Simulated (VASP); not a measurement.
Here is a VASP 6.6.1 calculation.

INCAR

```
SYSTEM = Dy3O2
PREC = Accurate
ENCUT = 800
EDIFF = 1E-6
ISMEAR = 0
SIGMA = 0.1
LREAL = .FALSE.
LASPH = .TRUE.
NELM = 300
ALGO = All
ISIF = 2
LWAVE = .FALSE.
LCHARG = .FALSE.
GGA = PE
NBANDS = 44
GGA_COMPAT = .FALSE.
LMAXMIX = 6
ISEARCH = 1
KPAR = 4
```

File KPOINTS:

```
regular mesh
0
G
  4 4 4
  0 0 0
```

File POSCAR:

```
Dy3O2
1.0
    4.5993291038      0.0000000000      0.0000000000
    0.0000000000      4.5993291038      0.0000000000
    0.0000000000      0.0000000000      4.5993291038
Dy O
3 2
Direct
    0.0000000000      0.5000000000      0.5000000000
    0.5000000000      0.0000000000      0.5000000000
    0.5000000000      0.5000000000      0.0000000000
    0.5000000000      0.5000000000      0.5000000000
    0.0000000000      0.0000000000      0.0000000000
```

Potentials or basis: VASP PAW PBE potentials, release 64 (Dy, O).

Command:

```bash
$ cat potpaw_PBE.64/Dy/POTCAR potpaw_PBE.64/O/POTCAR > POTCAR
$ mpirun -np 4 vasp_std > vasp.out
```

(1) What does it give for the band gap on the k mesh?

(2) Predict the pressure.

Results:

(1) zero (bands 36 and 37 overlap by 0.02 eV).

(2) -0.5 GPa.

Caveat: spin-orbit coupling is left out, which moves the levels of the heavy elements; the run has no spin polarisation; semilocal functionals describe open f shells poorly, which spoils levels, moments and volumes.

Timing: the PBE single point behind this (5 atoms in its input) took 5.2 min of wall time on 4 MPI ranks of AMD EPYC 7R13 (Zen 3). The host was shared with other jobs, which can slow a run.
